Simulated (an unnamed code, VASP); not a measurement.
**Two plane-wave programs on BaTiO3**

Contents of POSCAR:

```
BaTiO3
1.0
    3.9940382582      0.0000000000      0.0000000000
    0.0000000000      3.9940382582      0.0000000000
    0.0000000000      0.0000000000      3.8742171105
Ba Ti O
1 1 3
Direct
    0.5000000000      0.5000000000      0.5000000000
    0.0000000000      0.0000000000      0.0000000000
    0.5000000000      0.0000000000      0.0000000000
    0.0000000000      0.5000000000      0.0000000000
    0.0000000000      0.0000000000      0.5000000000
```

Contents of INCAR.step1:

```
ALGO = Normal ; EDIFF = 1E-4
ENCUT = 520 ; GGA = PE
ISMEAR = 0 ; LASPH = True
LCHARG = False ; LREAL = False
LWAVE = True ; NBANDS = 28
NELM = 100 ; PREC = Accurate
SIGMA = 0.05
```

INCAR.step2

```
ALGO = Normal ; EDIFF = 1E-6
ENCUT = 520 ; ISIF = 2
ISMEAR = 0 ; ISTART = 1
LASPH = True ; LCHARG = False
LMIXTAU = True ; LREAL = False
LWAVE = False ; METAGGA = R2SCAN
NBANDS = 28 ; NELM = 100
PREC = Accurate ; SIGMA = 0.05
```

KPOINTS

```
k-points
0
Gamma
  8 8 8
```

Input for the unnamed code:

```yaml
crystal:
  lattice:
    - [3.9940382582, 0.0, 0.0]
    - [0.0, 3.9940382582, 0.0]
    - [0.0, 0.0, 3.8742171105]
  atoms:
    - { symbol: Ba, position: [0.5, 0.5, 0.5] }
    - { symbol: Ti, position: [0.0, 0.0, 0.0] }
    - { symbol: O, position: [0.5, 0.0, 0.0] }
    - { symbol: O, position: [0.0, 0.5, 0.0] }
    - { symbol: O, position: [0.0, 0.0, 0.5] }
basis:
  ecutwfc: 500
kpoints:
  mp_grid: { grid: [8, 8, 8] }
hamiltonian:
  xc: r2scan
scf:
  occupations: { method: gaussian, width: 0.05 }
output:
  forces: true
  stress: true
  eigenvalues: true
```

Change from the starting cell: strain -0.0300 x Voigt [0, 0, 1, 0, 0, 0], atoms carried along.

Alike in both runs: task single point; functional r2SCAN; k mesh 8 × 8 × 8; occupations gaussian, width 0.05 eV; no spin polarisation.

```csv
,VASP,unnamed code
version,VASP 6.6.1,unnamed code
potentials or method,"VASP PAW PBE potentials, release 64 (Ba_sv, Ti_sv, O)","scalar-relativistic, plane waves, PAW"
plane-wave cutoff (eV),520,500
valence electrons in the cell,40,40
```

```tsv
	VASP	unnamed code	unnamed code less VASP
gap on the k mesh at the Fermi level (eV)	2.15	2.18	+0.027
least direct gap on the mesh (eV)	2.28	2.26	-0.015
pressure (GPa)	8.4	6.1	-2.24
traceless stress, the component that is largest in VASP (GPa)	5.06	4.89	-0.168
```

VASP's potentials were made for PBE, not for r2SCAN.

Spin-orbit coupling is off throughout.

Cost of the runs:

- unnamed code: 19 s of wall time on 1 thread of an AMD EPYC (Zen 3), started by `dft run input.yaml --threads 1 --pin off --max-ram 2560MiB --backend cpu --events-out ev --progress --plain --runs-dir out`.

Each run was timed once on a shared host, so it is rough. A run may also have computed things that aren't shown. The unnamed code was a development build.
